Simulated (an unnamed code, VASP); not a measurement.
# Two plane-wave programs on In2O3

INCAR

```
PREC = Accurate
ENCUT = 520
EDIFF = 1E-6
ISMEAR = 0
SIGMA = 0.03
LREAL = Auto
LASPH = True
NELM = 60
ALGO = Normal
ISIF = 2
LWAVE = False
LCHARG = False
GGA = PE
NBANDS = 202
LUSENCCL = False
```

File KPOINTS:

```
Automatic mesh
0
Gamma
  4 4 4
```

POSCAR

```
In2O3
1.0
   -5.0585000000      5.0585000000      5.0585000000
    5.0585000000     -5.0585000000      5.0585000000
    5.0585000000      5.0585000000     -5.0585000000
In O
16 24
Direct
    0.5000000000      0.5000000000      0.5000000000
    0.5000000000      0.0000000000      0.0000000000
    0.0000000000      0.5000000000      0.0000000000
    0.0000000000      0.0000000000      0.5000000000
    0.2500000000      0.7163000000      0.4663000000
    0.7500000000      0.7837000000      0.0337000000
    0.4663000000      0.2500000000      0.7163000000
    0.0337000000      0.7500000000      0.7837000000
    0.7163000000      0.4663000000      0.2500000000
    0.7837000000      0.0337000000      0.7500000000
    0.7500000000      0.2837000000      0.5337000000
    0.2500000000      0.2163000000      0.9663000000
    0.5337000000      0.7500000000      0.2837000000
    0.9663000000      0.2500000000      0.2163000000
    0.2837000000      0.5337000000      0.7500000000
    0.2163000000      0.9663000000      0.2500000000
    0.5354000000      0.7708000000      0.5470000000
    0.7238000000      0.9884000000      0.9530000000
    0.9646000000      0.5116000000      0.2354000000
    0.7762000000      0.7292000000      0.2646000000
    0.5470000000      0.5354000000      0.7708000000
    0.9530000000      0.7238000000      0.9884000000
    0.2354000000      0.9646000000      0.5116000000
    0.2646000000      0.7762000000      0.7292000000
    0.7708000000      0.5470000000      0.5354000000
    0.9884000000      0.9530000000      0.7238000000
    0.5116000000      0.2354000000      0.9646000000
    0.7292000000      0.2646000000      0.7762000000
    0.4646000000      0.2292000000      0.4530000000
    0.2762000000      0.0116000000      0.0470000000
    0.0354000000      0.4884000000      0.7646000000
    0.2238000000      0.2708000000      0.7354000000
    0.4530000000      0.4646000000      0.2292000000
    0.0470000000      0.2762000000      0.0116000000
    0.7646000000      0.0354000000      0.4884000000
    0.7354000000      0.2238000000      0.2708000000
    0.2292000000      0.4530000000      0.4646000000
    0.0116000000      0.0470000000      0.2762000000
    0.4884000000      0.7646000000      0.0354000000
    0.2708000000      0.7354000000      0.2238000000
```

Input for the unnamed code:

```yaml
crystal:
  lattice:
    - [-5.0585, 5.0585, 5.0585]
    - [5.0585, -5.0585, 5.0585]
    - [5.0585, 5.0585, -5.0585]
  atoms:
    - { symbol: In, position: [0.5, 0.5, 0.5] }
    - { symbol: In, position: [0.5, 0.0, 0.0] }
    - { symbol: In, position: [0.0, 0.5, 0.0] }
    - { symbol: In, position: [0.0, 0.0, 0.5] }
    - { symbol: In, position: [0.25, 0.7163, 0.4663] }
    - { symbol: In, position: [0.75, 0.7837, 0.0337] }
    - { symbol: In, position: [0.4663, 0.25, 0.7163] }
    - { symbol: In, position: [0.0337, 0.75, 0.7837] }
    - { symbol: In, position: [0.7163, 0.4663, 0.25] }
    - { symbol: In, position: [0.7837, 0.0337, 0.75] }
    - { symbol: In, position: [0.75, 0.2837, 0.5337] }
    - { symbol: In, position: [0.25, 0.2163, 0.9663] }
    - { symbol: In, position: [0.5337, 0.75, 0.2837] }
    - { symbol: In, position: [0.9663, 0.25, 0.2163] }
    - { symbol: In, position: [0.2837, 0.5337, 0.75] }
    - { symbol: In, position: [0.2163, 0.9663, 0.25] }
    - { symbol: O, position: [0.5354, 0.7708, 0.547] }
    - { symbol: O, position: [0.7238, 0.9884, 0.953] }
    - { symbol: O, position: [0.9646, 0.5116, 0.2354] }
    - { symbol: O, position: [0.7762, 0.7292, 0.2646] }
    - { symbol: O, position: [0.547, 0.5354, 0.7708] }
    - { symbol: O, position: [0.953, 0.7238, 0.9884] }
    - { symbol: O, position: [0.2354, 0.9646, 0.5116] }
    - { symbol: O, position: [0.2646, 0.7762, 0.7292] }
    - { symbol: O, position: [0.7708, 0.547, 0.5354] }
    - { symbol: O, position: [0.9884, 0.953, 0.7238] }
    - { symbol: O, position: [0.5116, 0.2354, 0.9646] }
    - { symbol: O, position: [0.7292, 0.2646, 0.7762] }
    - { symbol: O, position: [0.4646, 0.2292, 0.453] }
    - { symbol: O, position: [0.2762, 0.0116, 0.047] }
    - { symbol: O, position: [0.0354, 0.4884, 0.7646] }
    - { symbol: O, position: [0.2238, 0.2708, 0.7354] }
    - { symbol: O, position: [0.453, 0.4646, 0.2292] }
    - { symbol: O, position: [0.047, 0.2762, 0.0116] }
    - { symbol: O, position: [0.7646, 0.0354, 0.4884] }
    - { symbol: O, position: [0.7354, 0.2238, 0.2708] }
    - { symbol: O, position: [0.2292, 0.453, 0.4646] }
    - { symbol: O, position: [0.0116, 0.047, 0.2762] }
    - { symbol: O, position: [0.4884, 0.7646, 0.0354] }
    - { symbol: O, position: [0.2708, 0.7354, 0.2238] }
scf:
  occupations: { method: gaussian, width: 0.03 }
output:
  write_density: true
  write_potential: true
  elf: true
  volumetric_format: npy
hamiltonian:
  xc: pbe
kpoints:
  mp_grid: { grid: [4, 4, 4] }
```

Alike in both runs: task single point; functional PBE; k mesh 4 × 4 × 4; occupations gaussian, width 0.03 eV; no spin polarisation.

|  | VASP | unnamed code |
| --- | --- | --- |
| version | VASP 6.6.1 | unnamed code |
| potentials or method | VASP PAW PBE potentials, release 64 (In_d, O) | scalar-relativistic, plane waves, PAW |
| plane-wave cutoff (eV) | 520 | 420 |
| valence electrons in the cell | 352 | 352 |

```tsv
	VASP	unnamed code	unnamed code less VASP
gap on the k mesh at the Fermi level (eV)	1.19	1.20	+0.009
least direct gap on the mesh (eV)	1.19	1.20	+0.009
```

The functional is the same, so the differences come from potentials, cutoffs and numerics.

Cost of the runs:

|  | unnamed code | VASP |
| --- | --- | --- |
| wall time | 7.6 s | not given |
| run on | 8 threads | 1 MPI rank |
| processor | Intel Xeon Platinum 8488C (Sapphire Rapids) | Intel Xeon Platinum 8481C (Sapphire Rapids) |
| GPUs | none | 1 NVIDIA H100 GPU |
| launch command | `dft run input.yaml --threads 8 --pin off --max-ram 34816MiB --backend cpu --events-out ev --progress --plain --runs-dir out` | `mpirun -np 1 vasp_std > vasp.out` |

Each run was timed once on a host shared with other jobs, which can slow it. A run may also have computed things that aren't shown. The unnamed code was a development build. These times show the scale of the cost.
